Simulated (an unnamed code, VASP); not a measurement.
# PtS2 in VASP and in the unnamed code

The input POSCAR:

```
PtS2
1.0
    3.5380032266      0.0000000000      0.0000000000
   -1.7690016133      3.0640006729      0.0000000000
    0.0000000000      0.0000000000     29.6849614792
Pt S
1 2
Direct
    0.0000000000      0.0000000000      0.3031838194
    0.3333333333      0.6666666667      0.3449445073
    0.6666666667      0.3333333333      0.2614231315
```

INCAR.step1

```
SYSTEM = PtS2
  PREC = Accurate
  ENCUT = 520
  EDIFF = 1E-5
  ISMEAR = 0
  SIGMA = 0.01
  LREAL = .False.
  LASPH = .True.
  NELM = 60
  ALGO = Normal
  ISIF = 2
  LWAVE = .True.
  LCHARG = .False.
  LDIPOL = .True.
  IDIPOL = 3
  DIPOL = 0.5 0.5 0.303
  NBANDS = 18
  GGA = PE
```

Contents of INCAR.step2:

```
SYSTEM = PtS2
  PREC = Accurate
  ENCUT = 520
  EDIFF = 1E-6
  ISMEAR = 0
  SIGMA = 0.01
  LREAL = .False.
  LASPH = .True.
  NELM = 60
  ALGO = Normal
  ISIF = 2
  LWAVE = .False.
  LCHARG = .False.
  LDIPOL = .True.
  IDIPOL = 3
  DIPOL = 0.5 0.5 0.303
  GGA = PE
  LHFCALC = .True.
  HFSCREEN = 0.2079
  PRECFOCK = Normal
  NBANDS = 18
  ISTART = 1
```

KPOINTS

```
Automatic mesh
0
Gamma
  6 6 1
  0 0 0
```

Input for the unnamed code:

```yaml
crystal:
  lattice:
    - [3.5380032266, 0.0, 0.0]
    - [-1.7690016133, 3.0640006729, 0.0]
    - [0.0, 0.0, 29.6849614792]
  atoms:
    - { symbol: Pt, position: [0.0, 0.0, 0.3031838194] }
    - { symbol: S, position: [0.3333333333, 0.6666666667, 0.3449445073] }
    - { symbol: S, position: [0.6666666667, 0.3333333333, 0.2614231315] }
  periodic: [true, true, false]
kpoints:
  mp_grid: { grid: [6, 6, 1] }
  band_path:
    path:
      - [0.0, 0.0, 0.0]
      - [0.5, 0.0, 0.0]
      - [0.3333333333, 0.3333333333, 0.0]
      - [0.2, 0.0, 0.0]
      - [-0.140625, 0.151042, 0.0]
      - [0.0, 0.234375, 0.0]
    npoints: 1
hamiltonian:
  xc: hse06
scf:
  occupations: { method: fixed }
  n_extra_bands: 4
output:
  forces: true
  stress: true
  eigenvalues: true
```

Alike in both runs: task single point; functional HSE06; k mesh 6 × 6 × 1; no spin polarisation.

|  | VASP | unnamed code |
| --- | --- | --- |
| version | VASP 6.6.1 | unnamed code |
| potentials or method | VASP PAW PBE potentials, release 64 (Pt, S) | plane waves, PAW |
| plane-wave cutoff (eV) | 520 | 420 |
| occupations | gaussian, width 0.01 eV | fixed |
| valence electrons in the cell | 22 | 30 |

The unnamed code gave:

```
gap on the k mesh at the Fermi level (eV) : 2.94
rms of the force components (eV/Å)        : 0.141
```

Task: What did VASP give for the same quantities?

Result: gap on the k mesh at the Fermi level (eV): 2.93; rms of the force components (eV/Å): 0.158.

Atom by atom the forces differ by 0.017 eV/Å (rms over components). VASP's potentials hold 22 valence electrons a cell and the unnamed code's 30, so a difference there can come from the potentials and not from the codes. The unnamed code's warnings: stress exchange threshold loose, stress scf threshold loose.

Neither program's run includes spin-orbit coupling.

How long it took:

|  | VASP | unnamed code |
| --- | --- | --- |
| wall time | not given | 27 s |
| run on | 1 core | 2 threads |
| processor | Intel Xeon 8259CL | AMD EPYC 7R13 (Zen 3) |
| GPUs | none | 1 NVIDIA H100 GPU |
| launch command | `mpirun -np 1 vasp_std > vasp.out` | not recorded |

Each time is that of a single run on a host shared with other jobs, which can slow it. A run may also have computed things that aren't shown. The unnamed code was a development build. These times show the scale of the cost.
